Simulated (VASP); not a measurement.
# Pd (Pmm2) in VASP: single point with LDA

Aim: the single point of Pd with LDA.

All numbers are computed with VASP 6.6.1; they aren't measurements. Logs are shortened: lines on timing, memory, paths and dates and some standing lists are left out, and cuts for length are marked.

**1. The cell of the first run**

It takes space group Pmm2 (No. 25, orthorhombic). Conventional cell: a = 2.892 Å, b = 4.365 Å, c = 5.856 Å, α = 90.00°, β = 90.00°, γ = 90.00°. Within 3.8 Å of Pd (site symmetry mm2) lie 12 Pd at 2.89 to 3.47 Å. Within 3.6 Å of Pd (site symmetry mm2) lie 12 Pd at 2.73 to 3.47 Å. Pd (site symmetry mm2) has 12 Pd at 2.77 to 3.68 Å within 3.7 Å. Pd (site symmetry mm2) has 12 Pd at 2.73 to 3.68 Å within 3.7 Å.

**2. Single point, LDA**

The input, INCAR:

```
SYSTEM = Pd
PREC = Accurate
ENCUT = 500
EDIFF = 1E-6
ISMEAR = 1
SIGMA = 0.1
LREAL = .FALSE.
LASPH = .TRUE.
NELM = 120
ALGO = Normal
ISIF = 2
LWAVE = .FALSE.
LCHARG = .FALSE.
GGA = CA
NBANDS = 28
GGA_COMPAT = .FALSE.
```

The input, KPOINTS:

```
Automatic mesh
0
G
  8 5 4
  0 0 0
```

The input, POSCAR:

```
Pd
1.0
    2.8920300000      0.0000000000      0.0000000000
    0.0000000000      4.3650080000      0.0000000000
    0.0000000000      0.0000000000      5.8563150000
Pd
4
Direct
    0.5000000000      0.5000000000      0.8675610000
    0.0000000000      0.5000000000      0.3291640000
    0.0000000000      0.0000000000      0.6194700000
    0.5000000000      0.0000000000      0.1975780000
```

Potentials or basis: VASP PAW LDA potentials, release 64 (Pd).

Started as:

```sh
$ cat potpaw_LDA.64/Pd/POTCAR > POTCAR
$ mpirun -np 1 vasp_std > vasp.out
```

OUTCAR:

```text
SYSTEM = Pd
   PREC = Accurate
   ENCUT = 500
   EDIFF = 1E-6
   ISMEAR = 1
   LREAL = .FALSE.
   LASPH = .TRUE.
   NELM = 120
   ISIF = 2
   GGA = CA

 ion  position               nearest neighbor table
   1  0.500  0.500  0.868-   4 2.92   4 2.92   3 2.99   3 2.99   3 2.99   3 2.99   2 3.07   2 3.07

   2  0.000  0.500  0.329-   4 2.73   4 2.73   4 2.73   4 2.73   3 2.77   3 2.77   1 3.07   1 3.07

   3  0.000  0.000  0.619-   2 2.77   2 2.77   4 2.86   4 2.86   1 2.99   1 2.99   1 2.99   1 2.99

   4  0.500  0.000  0.198-   2 2.73   2 2.73   2 2.73   2 2.73   3 2.86   3 2.86   1 2.92   1 2.92

  LATTYP: Found a simple orthorhombic cell.
 ALAT       =     2.8920300000
 B/A-ratio  =     1.5093232090
 C/A-ratio  =     2.0249841807

  Lattice vectors:

 A1 = (   2.8920300000,   0.0000000000,   0.0000000000)
 A2 = (   0.0000000000,   4.3650080000,   0.0000000000)
 A3 = (   0.0000000000,   0.0000000000,   5.8563150000)

Analysis of symmetry for initial positions (statically):
=====================================================================
 Subroutine PRICEL returns:
 Original cell was already a primitive cell.

 Routine SETGRP: Setting up the symmetry group for a
 simple orthorhombic supercell.

 Subroutine GETGRP returns: Found  4 space group operations
 (whereof  4 operations were pure point group operations)
 out of a pool of  8 trial point group operations.

The static configuration has the point symmetry C_2v.

Analysis of symmetry for dynamics (positions and initial velocities):
=====================================================================
 Subroutine PRICEL returns:
 Original cell was already a primitive cell.

 Routine SETGRP: Setting up the symmetry group for a
 simple orthorhombic supercell.

 Subroutine GETGRP returns: Found  4 space group operations
 (whereof  4 operations were pure point group operations)
 out of a pool of  8 trial point group operations.

The dynamic configuration has the point symmetry C_2v.

 Subroutine INISYM returns: Found  4 space group operations
 (whereof  4 operations are pure point group operations),
 and found     1 'primitive' translations

----------------------------------------------------------------------------------------

                                     Primitive cell

  volume of cell :      73.9286

  direct lattice vectors                    reciprocal lattice vectors
     2.892030000  0.000000000  0.000000000     0.345777879  0.000000000  0.000000000
     0.000000000  4.365008000  0.000000000     0.000000000  0.229094655  0.000000000
     0.000000000  0.000000000  5.856315000     0.000000000  0.000000000  0.170755842

  length of vectors
     2.892030000  4.365008000  5.856315000     0.345777879  0.229094655  0.170755842

  position of ions in fractional coordinates (direct lattice)
     0.500000000  0.500000000  0.867561000
     0.000000000  0.500000000  0.329164000
     0.000000000  0.000000000  0.619470000
     0.500000000  0.000000000  0.197578000

  ion indices of the primitive-cell ions
   primitive index   ion index
                 1           1
                 2           2
                 3           3
                 4           4

----------------------------------------------------------------------------------------

 KPOINTS: Automatic mesh

Automatic generation of k-mesh.
 Grid dimensions read from file:
 generate k-points for:    8    5    4

 Generating k-lattice:

  Cartesian coordinates                     Fractional coordinates (reciprocal lattice)
     0.043222235  0.000000000  0.000000000     0.125000000  0.000000000  0.000000000
     0.000000000  0.045818931  0.000000000     0.000000000  0.200000000  0.000000000
     0.000000000  0.000000000  0.042688961     0.000000000  0.000000000  0.250000000

  Length of vectors
     0.043222235  0.045818931  0.042688961

  Shift w.r.t. Gamma in fractional coordinates (k-lattice)
     0.000000000  0.000000000  0.000000000

 Subroutine IBZKPT returns following result:
 ===========================================

 Found     45 irreducible k-points:

 Following reciprocal coordinates:
            Coordinates               Weight
  0.000000  0.000000  0.000000      1.000000
  0.125000  0.000000  0.000000      2.000000
  0.250000  0.000000  0.000000      2.000000
  0.375000  0.000000  0.000000      2.000000
  0.500000  0.000000  0.000000      1.000000
  0.000000  0.200000  0.000000      2.000000
[... 16 lines left out ...]
  0.250000  0.200000  0.250000      8.000000
  0.375000  0.200000  0.250000      8.000000
 [... further k-points ...]
   k-points           NKPTS =     45   k-points in BZ     NKDIM =     45   number of bands    NBANDS=     28
   number of dos      NEDOS =    301   number of ions     NIONS =      4
   total plane-waves  NPLWV =  36864
   dimension x,y,z NGX =    24 NGY =   32 NGZ =   48
   dimension x,y,z NGXF=    48 NGYF=   64 NGZF=   96
   ions per type =               4
   NGX,Y,Z   is equivalent  to a cutoff of  13.80, 12.19, 13.63 a.u.
   NGXF,Y,Z  is equivalent  to a cutoff of  27.59, 24.38, 27.25 a.u.
 SYSTEM =  Pd
   PREC   = accura    normal or accurate (medium, high low for compatibility)
   ISTART =      0    job   : 0-new  1-cont  2-samecut
   ICHARG =      2    charge: 1-file 2-atom 10-const
   ISPIN  =      1    spin polarized calculation?
   LNONCOLLINEAR =      F non collinear calculations
   LSORBIT =      F    spin-orbit coupling
   LASPH  =      T    aspherical Exc in radial PAW
   ENCUT  =  500.0 eV  36.75 Ry    6.06 a.u.   5.27  7.96 10.68*2*pi/ulx,y,z
   NELM   =    120;   NELMIN=  2; NELMDL= -5     # of ELM steps
   EDIFF  = 0.1E-05   stopping-criterion for ELM
   LREAL  =      F    real-space projection
   EDIFFG = 0.1E-04   stopping-criterion for IOM
   NSW    =      0    number of steps for IOM
   IBRION =     -1    ionic relax: 0-MD 1-quasi-New 2-CG
   NFREE  =      0    steps in history (QN), initial steepest desc. (CG)
   ISIF   =      2    stress and relaxation
   ISYM   =      2    0-nonsym 1-usesym 2-fastsym
   POTIM  = 0.5000    time-step for ionic-motion
   TEBEG  =    0.0;   TEEND  =   0.0 temperature during run
   PSTRESS=    0.0 pullay stress
   NELECT =      40.0000    total number of electrons
   NUPDOWN=      -1.0000    fix difference up-down
   EMIN   =  10.00;   EMAX   =-10.00  energy-range for DOS
   EFERMI =   0.00;   METHOD = LEGACY
   ISMEAR =     1;   SIGMA  =   0.10  broadening in eV -4-tet -1-fermi 0-gaus
   EFERMI_NEDOS =   21; number of points for ismear=-14 and -15
   IALGO  =     38    algorithm
   IMIX   =      4    mixing-type and parameters
     AMIX     =   0.40;   BMIX     =  1.00
     AMIX_MAG =   1.60;   BMIX_MAG =  1.00
  volume/ion in A,a.u.               =      18.48       124.72
  Fermi-wavevector in a.u.,A,eV,Ry     =   1.334005  2.520904 24.212505  1.779569
  Thomas-Fermi vector in A             =   2.462820
   LORBIT       =      0    0 simple, 1 ext, 2 COOP (PROOUT), +10 PAW based schemes
   GGA     = CA    functional components
   LHFCALC =     F    Hartree Fock is set to
   AEXX    =    0.0000 exact exchange contribution
   IVDW    =     0    specifies the selected vdW correction
   LEPSILON=     F    determine dielectric tensor
   LRPA    =     F    only Hartree local field effects (RPA)
 non-spin polarized calculation
 Methfessel and Paxton  Order N= 1 SIGMA  =   0.10
  energy-cutoff  :      500.00
  volume of cell :       73.93
 maximum number of plane-waves:      1900
 NGX is ok and might be reduce to    24

 number of electron      40.0000000 magnetization

 Free energy of the ion-electron system (eV)
  ---------------------------------------------------
  ext. energy  EPLUGINS =         0.00000000
  ---------------------------------------------------
  free energy    TOTEN  =       -23.69701800 eV

  energy without entropy =      -23.69772250  energy(sigma->0) =      -23.69725283

 E-fermi :   6.2685     XC(G=0): -12.1269

 val. band max:        6.2600262927   @ k =   0.5000   0.0000   0.2500
 cond. band min:       6.2703165273   @ k =   0.3750   0.0000   0.5000
 fundamental gap:      0.0102902345
 Fermi energy:         6.2684833126

 k-point     1 :       0.0000    0.0000    0.0000
  band No.  band energies     occupation
      1       0.4634      2.00000
      2       1.9331      2.00000
      3       2.6375      2.00000
      4       2.6713      2.00000
      5       2.9047      2.00000
      6       3.6602      2.00000
[... 20 lines left out ...]
     27      15.4756      0.00000
     28      17.0977      0.00000

 k-point     2 :       0.1250    0.0000    0.0000
  band No.  band energies     occupation
      1       0.7852      2.00000
      2       2.1487      2.00000
      3       2.8057      2.00000
      4       2.8323      2.00000
      5       2.8675      2.00000
      6       3.6954      2.00000
[... 20 lines left out ...]
     27      15.9568      0.00000
     28      16.7938      0.00000

 k-point     3 :       0.2500    0.0000    0.0000
  band No.  band energies     occupation
      1       1.6179      2.00000
      2       2.5436      2.00000
      3       2.6016      2.00000
      4       3.1002      2.00000
      5       3.3125      2.00000
      6       3.6321      2.00000
[... 20 lines left out ...]
     27      16.7054      0.00000
     28      17.2407      0.00000

 k-point     4 :       0.3750    0.0000    0.0000
  band No.  band energies     occupation
      1       2.3383      2.00000
      2       2.4701      2.00000
      3       2.6952      2.00000
      4       3.0248      2.00000
      5       3.2257      2.00000
      6       3.5171      2.00000
[... 578 lines left out ...]
     27      16.5265      0.00000
     28      17.8824      0.00000

 k-point    23 :       0.2500    0.2000    0.2500
  band No.  band energies     occupation
      1       1.9760      2.00000
      2       2.5923      2.00000
      3       2.8190      2.00000
      4       3.1673      2.00000
      5       3.2889      2.00000
      6       3.4285      2.00000
[... 20 lines left out ...]
     27      16.6739      0.00000
     28      17.1230      0.00000

 k-point    24 :       0.3750    0.2000    0.2500
  band No.  band energies     occupation
      1       2.1996      2.00000
      2       2.3751      2.00000
      3       2.9000      2.00000
      4       3.0753      2.00000
      5       3.1709      2.00000
      6       3.4503      2.00000
[... 20 lines left out ...]
     27      14.2625      0.00000
     28      16.4424      0.00000

 [... further k-points ...]

------------------------ aborting loop because EDIFF is reached ----------------------------------------

  FORCE on cell =-STRESS in cart. coord.  units (eV):
  Direction    XX          YY          ZZ          XY          YZ          ZX
  --------------------------------------------------------------------------------------
  -------------------------------------------------------------------------------------
  Total      -11.0995884    -10.6149037    -10.9658484      0.0000000      0.0000000      0.0000000
  in kB     -240.5499055   -230.0458347   -237.6514961      0.0000000      0.0000000      0.0000000
  external PRESSURE =    -236.0824121 kB  Pullay stress =       0.0000000 kB

 VOLUME and BASIS-vectors are now :
 -----------------------------------------------------------------------------
  energy-cutoff  :      500.00
  volume of cell :       73.93
      direct lattice vectors                 reciprocal lattice vectors
     2.892030000  0.000000000  0.000000000     0.345777879  0.000000000  0.000000000
     0.000000000  4.365008000  0.000000000     0.000000000  0.229094655  0.000000000
     0.000000000  0.000000000  5.856315000     0.000000000  0.000000000  0.170755842

 POSITION                                       TOTAL-FORCE (eV/Angst)
 -----------------------------------------------------------------------------------
      1.44602      2.18250      5.08071         0.000000      0.000000      0.001804
      0.00000      2.18250      1.92769         0.000000      0.000000      0.027142
      0.00000      0.00000      3.62781         0.000000      0.000000      0.412203
      1.44602      0.00000      1.15708         0.000000      0.000000     -0.441149
 -----------------------------------------------------------------------------------
    total drift:                                0.000000     -0.000000     -0.000163

  FREE ENERGIE OF THE ION-ELECTRON SYSTEM (eV)
  ---------------------------------------------------
  free  energy   TOTEN  =       -23.6970179968 eV

  energy  without entropy=      -23.6977224969  energy(sigma->0) =      -23.69725283
```

Run time: 1.8 min. Hardware: 1 thread of Intel Xeon (Emerald Rapids), shared host; peak memory 0.19 GiB.

What came out:

| Item | Value |
| --- | --- |
| Free energy | -23.6970 eV |
| Pressure | -23.6 GPa |
| Largest force | 0.441 eV/Å |
| Band gap on the k mesh | zero (bands 20 and 21 overlap by 0.40 eV) |

Forces in eV/Å, atoms in the order of the input:
```
Pd   0.000  0.000  0.002
Pd   0.000  0.000  0.027
Pd   0.000  0.000  0.412
Pd   0.000  0.000 -0.441
```

Levels at points of the mesh, in eV from the Fermi level:
```
           k point  band 16  band 17  band 18  band 19  band 20  band 21  band 22  band 23  band 24  band 25
(0.00, 0.00, 0.00)    -1.15    -0.50    -0.32    -0.04    -0.03     0.25     1.27     1.80     2.66     7.75
(0.50, 0.00, 0.00)    -0.54     0.06     0.11     0.14     0.19     1.97     1.98     5.53     5.82     6.60
(0.00, 0.00, 0.50)    -1.24    -0.97    -0.55    -0.41    -0.22    -0.17     0.18     5.07     5.95     6.10
(0.50, 0.00, 0.50)    -0.46    -0.21    -0.19     0.10     0.19     2.04     2.11     3.61     3.77     9.46
```

Caveat: the cell stands under tension.
